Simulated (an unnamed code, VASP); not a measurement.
## One calculation of SrTiO3, two programs

INCAR

```
PREC = Accurate ; ENCUT = 520
EDIFF = 1E-6 ; ISMEAR = 0
SIGMA = 0.05 ; LREAL = False
LASPH = True ; NELM = 60
ALGO = Normal ; ISIF = 2
LWAVE = False ; LCHARG = True
GGA = PE ; LELF = True
LVHAR = True ; NBANDS = 51
```

The input KPOINTS:

```
Automatic mesh
0
Gamma
  8 8 8
```

Contents of POSCAR:

```
SrTiO3
1.0
   -2.8287365685      2.6708674721      3.8283255864
    2.6708674721     -2.8287365685      3.8283255864
    2.7176334566      2.7176334566     -3.9394286984
Sr Ti O
2 2 6
Direct
    0.7500000000      0.2500000000      0.5000000000
    0.2500000000      0.7500000000      0.5000000000
    0.0000000000      0.0000000000      0.0000000000
    0.5000000000      0.5000000000      0.0000000000
    0.2500000000      0.2500000000      0.0000000000
    0.7500000000      0.7500000000      0.0000000000
    0.7280787197      0.2280787197      0.9561574394
    0.2280787197      0.2719212803      0.5000000000
    0.2719212803      0.7719212803      0.0438425606
    0.7719212803      0.7280787197      0.5000000000
```

Input for the unnamed code:

```yaml
crystal:
  lattice:
    - [-2.8287365685, 2.6708674721, 3.8283255864]
    - [2.6708674721, -2.8287365685, 3.8283255864]
    - [2.7176334566, 2.7176334566, -3.9394286984]
  atoms:
    - { symbol: Sr, position: [0.75, 0.25, 0.5] }
    - { symbol: Sr, position: [0.25, 0.75, 0.5] }
    - { symbol: Ti, position: [0.0, 0.0, 0.0] }
    - { symbol: Ti, position: [0.5, 0.5, 0.0] }
    - { symbol: O, position: [0.25, 0.25, 0.0] }
    - { symbol: O, position: [0.75, 0.75, 0.0] }
    - { symbol: O, position: [0.7280787197, 0.2280787197, 0.9561574394] }
    - { symbol: O, position: [0.2280787197, 0.2719212803, 0.5] }
    - { symbol: O, position: [0.2719212803, 0.7719212803, 0.0438425606] }
    - { symbol: O, position: [0.7719212803, 0.7280787197, 0.5] }
basis:
  ecutwfc: 520.0
kpoints:
  mp_grid: { grid: [8, 8, 8] }
hamiltonian:
  xc: pbe
  pseudopotentials: { kind: paw, paw: { folder: soft_1 } }
scf:
  occupations: { method: gaussian, width: 0.05 }
output:
  forces: true
  stress: true
  eigenvalues: true
```

Change from the starting cell: equal engineering shear yz, xz and xy -0.0400, equal normal strain along x, y and z -0.0300.

Alike in both runs: task single point; functional PBE; k mesh 8 × 8 × 8; occupations gaussian, width 0.05 eV; no spin polarisation.

```csv
,VASP,unnamed code
version,VASP 6.6.1,unnamed code
potentials or method,"VASP PAW PBE potentials, release 64 (Sr_sv, Ti_sv, O)","scalar-relativistic, plane waves, PAW"
plane-wave cutoff (eV),520,520
valence electrons in the cell,80,80
```

```tsv
	VASP	unnamed code	unnamed code less VASP
gap on the k mesh at the Fermi level (eV)	1.85	1.89	+0.042
least direct gap on the mesh (eV)	1.86	1.90	+0.043
pressure (GPa)	20.7	19.9	-0.79
traceless stress, the component that is largest in VASP (GPa)	6.73	6.65	-0.082
rms of the force components (eV/Å)	0.069	0.067	-0.0022
```

Atom by atom the forces differ by 0.005 eV/Å (rms over components).

Cost of the runs:

|  | unnamed code | VASP |
| --- | --- | --- |
| wall time | 13 s | not given |
| run on | 4 threads | 1 core |
| processor | Intel Xeon Platinum 8488C (Sapphire Rapids) | virtual AMD Turin |
| launch command | `dft run input.yaml --threads 4 --pin off --max-ram 8192MiB --backend cpu --events-out ev --progress --plain --runs-dir out` | `mpirun -np 1 vasp_std > vasp.out` |

Each time is that of a single run on a host shared with other jobs, which can slow it. A time includes anything else that the run computed. The unnamed code was a development build.
